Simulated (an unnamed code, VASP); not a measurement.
One calculation of Fe4Si, two programs

```
Fe Si
1.0
     4.22156    0.00000    0.00000
    -2.11078    3.65598    0.00000
     0.00000    0.00000    4.00602
Fe Si
4 1
Direct
  0.50000 0.00000 0.50000
  0.00000 0.50000 0.50000
  0.50000 0.50000 0.50000
  0.00000 0.00000 0.00000
  0.00000 0.00000 0.50000
```

Alike in both runs: task relaxation of cell and atoms; functional PBE; k mesh 6 × 6 × 4; occupations gaussian, width 0.1 eV; collinear spin.

```csv
,VASP,unnamed code
version,VASP 6.6.1,unnamed code
potentials or method,"VASP PAW PBE potentials, release 64 (Fe, Si), cutoff 600 eV","scalar-relativistic, plane waves, PAW"
valence electrons in the cell,36,68
```

VASP gave:

```
gap on the k mesh at the Fermi level, each at its own relaxed structure (eV) : none
net moment per atom (μB)                                                     : 1.41
size of the moment on the site where the two differ most (μB)                : 0.09
relaxed volume (Å³/atom)                                                     : 16.33
relaxed length of the cell vector where the two differ most in proportion (Å)              : 4.215
```

Which values does the unnamed code return?

gap on the k mesh at the Fermi level, each at its own relaxed structure (eV): none; net moment per atom (μB): 2.04; size of the moment on the site where the two differ most (μB): 2.76; relaxed volume (Å³/atom): 17.48; relaxed length of the cell vector where the two differ most in proportion (Å): 4.446.

The net moments are unlike, so the other rows may belong to different states. Site moments also hang on the region over which each program counts them. A gap of «none» marks a metal or a gap that the smearing closes. VASP's potentials hold 36 valence electrons a cell and the unnamed code's 68, so a difference there can come from the potentials and not from the codes.

The k mesh is coarse, so the values compare programs but aren't converged. Noted on VASP's run: the volume moved by over 15 %.

Time and hardware:

- unnamed code: 123 s of wall time on 1 thread of an Intel Xeon Platinum 8259CL (Skylake/Cascade Lake), started by `dft run input.yaml --threads 1 --pin off --max-ram 2560MiB --backend cpu --events-out ev --progress --plain --runs-dir out`.

Each time is that of a single run on a host shared with other jobs, which can slow it. The unnamed code's time covers its whole relaxation, of 10 steps. The unnamed code was a development build. These times show the scale of the cost.
